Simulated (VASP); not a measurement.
AlCu3: single point with LDA

Crystal: AlCu3.

```xyz
4
Lattice="0.0000 2.7713 2.7713 2.7713 0.0000 2.7713 2.7713 2.7713 0.0000" Properties=species:S:1:pos:R:3 pbc="T T T"
Al    0.0000    0.0000    0.0000
Cu    2.7713    2.7713    2.7713
Cu    1.3857    1.3857    1.3857
Cu    4.1570    4.1570    4.1570
```

```yaml
Program: VASP 6.6.1
Task: single point
Functional: LDA
Potentials_or_basis: VASP PAW LDA potentials, release 64 (Al, Cu)
Cutoff: 520 eV
k_mesh: 14 × 14 × 14
Occupations: gaussian, width 0.15 eV
Spin: no spin polarisation
Dipole_correction: no
Further_INCAR_settings: ALGO = Normal; EDIFF = 1e-06; NBANDS = 26
```

```
Pressure               : 17.8 GPa
Band gap on the k mesh : zero (bands 18 and 19 overlap by 6.24 eV)
```

Levels at points of the mesh, in eV from the Fermi level:
```csv
k point,band 16,band 17,band 18,band 19,band 20,band 21
"(0.00, 0.00, 0.00)",-2.87,3.88,3.88,3.88,4.56,4.56
"(0.50, 0.00, 0.00)",-2.81,-2.46,2.71,2.71,3.22,3.22
"(0.50, 0.50, 0.00)",-2.63,-2.57,-2.57,-2.36,2.26,2.84
```

Run time: 2.2 min on 1 thread of AMD EPYC 7R13 Processor (Zen 3) (shared host), peak memory 0.18 GiB.

Caveat: the cell stands under pressure.
